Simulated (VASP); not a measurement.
A run of VASP 6.6.1 is set up as follows.

The input INCAR:

```
SYSTEM = Sr2SeO
PREC = Accurate
ENCUT = 600
EDIFF = 1E-6
ISMEAR = 0
SIGMA = 0.01
LREAL = .False.
LASPH = .True.
NELM = 120
ALGO = Normal
ISIF = 2
LWAVE = .False.
LCHARG = .True.
GGA = PE
LELF = .True.
LVHAR = .True.
NBANDS = 24
GGA_COMPAT = .False.
```

KPOINTS

```
Automatic mesh
0
Gamma
  4 4 4
  0 0 0
```

File POSCAR:

```
Sr2SeO
1.0
    2.0061387449      1.1582447444      6.6924405696
   -2.0061387449      1.1582447444      6.6924405696
    0.0000000000     -2.3164894888      6.6924405696
O Se Sr
1 1 2
Direct
    1.0000000000      0.0000000000      0.0000000000
    0.5000000000      0.5000000000      0.5000000000
    0.2634092753      0.2634092753      0.2634092753
    0.7365907247      0.7365907247      0.7365907247
```

Potentials or basis: VASP PAW PBE potentials, release 64 (O, Se, Sr_sv).

The run is started by

```console
$ cat potpaw_PBE.64/O/POTCAR potpaw_PBE.64/Se/POTCAR potpaw_PBE.64/Sr_sv/POTCAR > POTCAR
$ mpirun -np 1 vasp_std > vasp.out
```

(1) What does it give for the band gap on the k mesh?

(2) Estimate the pressure.

Results:

(1) 1.93 eV (least direct gap 2.30 eV).

(2) 1.2 GPa.

Caveat: the k points lie up to 0.46 Å⁻¹ apart.

The PBE single point behind this (4 atoms in its input) needed 2.7 min of wall time on one MPI rank of Intel Xeon 8481C. The host was shared with other jobs.
